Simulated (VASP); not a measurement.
Set up this calculation in VASP 6.6.1, as the native input.

| Property | Result |
| --- | --- |
| Task | single point |
| Functional | LDA |
| Potentials or basis | VASP PAW LDA potentials, release 64 (Be) |
| Cutoff | 600 eV |
| k mesh | 9 × 9 × 6 |
| Occupations | gaussian, width 0.1 eV |
| Spin | no spin polarisation |
| Dipole correction | no |
| Further INCAR settings | ALGO = Normal; EDIFF = 1e-06; NBANDS = 9 |

The structure of Be lies in POSCAR:

```
Be
1.0
    2.2353599590      0.0000000000      0.0000000000
   -1.1176799795      1.9358785111      0.0000000000
    0.0000000000      0.0000000000      3.4898584136
Be
2
Direct
    0.3333333333      0.6666666667      0.2500000000
    0.6666666667      0.3333333333      0.7500000000
```

These files were run (other wordings do the same):

INCAR

```
ALGO = Normal
EDIFF = 1E-6
ENCUT = 600
GGA = CA
GGA_COMPAT = F
ISIF = 2
ISMEAR = 0
LASPH = T
LCHARG = F
LREAL = F
LWAVE = F
NBANDS = 9
NELM = 120
PREC = Accurate
SIGMA = 0.1
```

KPOINTS

```
k-points
0
Gamma
  9 9 6
```

Potentials or basis: VASP PAW LDA potentials, release 64 (Be).

The run is started by

```console
$ cat potpaw_LDA.64/Be/POTCAR > POTCAR
$ mpirun -np 1 vasp_std > vasp.out
```

It gave:

* Pressure: 0.5 GPa
* Band gap on the k mesh: zero (bands 2 and 3 overlap by 2.28 eV)

Caveat: the k points lie up to 0.36 Å⁻¹ apart, too coarse for converged energies and pressures of a metal.

Run time: 8.8 s on 1 thread of Intel Xeon 8259CL, on a shared host, peak memory 0.12 GiB.
